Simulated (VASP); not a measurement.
CsCl:

```
Cs Cl
1.0
     0.00000    3.90564    3.90564
     3.90564    0.00000    3.90564
     3.90564    3.90564    0.00000
Cs Cl
1 1
Direct
  0.00000 0.00000 0.00000
  0.25000 0.25000 0.25000
```

Base run:

| Quantity | Value |
| --- | --- |
| Program | VASP 6.6.1 |
| Functional | PBE |
| Potentials or basis | VASP PAW PBE potentials, release 64 (Cs_sv, Cl) |
| Cutoff | 500 eV |
| k mesh | 4 × 4 × 4 |
| Occupations | gaussian, width 0.01 eV |
| Spin | no spin polarisation |

Its results: band gap on the k mesh 4.33 eV (least direct gap 4.56 eV); pressure 0.0 GPa.

After a change of settings the same cell gave: band gap on the k mesh 4.93 eV (least direct gap 5.15 eV); pressure 0.0 GPa. Which change was it?
A. functional from PBE to PBEsol
B. functional from PBE to HSE06; cutoff from 500 eV to 400 eV
C. functional from PBE to r2SCAN; cutoff from 500 eV to 550 eV

C.

Caveats: the structure was generated, so it needn't be the stable form of CsCl; spin-orbit coupling is left out, which moves the levels of the heavy elements; the PAW data sets were made with another functional, which shifts forces and pressure a little (at least some runs).

Wall-clock times with 2 atoms in the input: PBE single point, 29 s; PBEsol single point, 30 s; r2SCAN single point, 2.7 min; PBE single point with spin-orbit coupling, 2.7 min; HSE06 single point, 15 min. They ran on one MPI rank of Intel Xeon 8259CL. This isn't a like-for-like benchmark. The hosts were shared with other jobs.
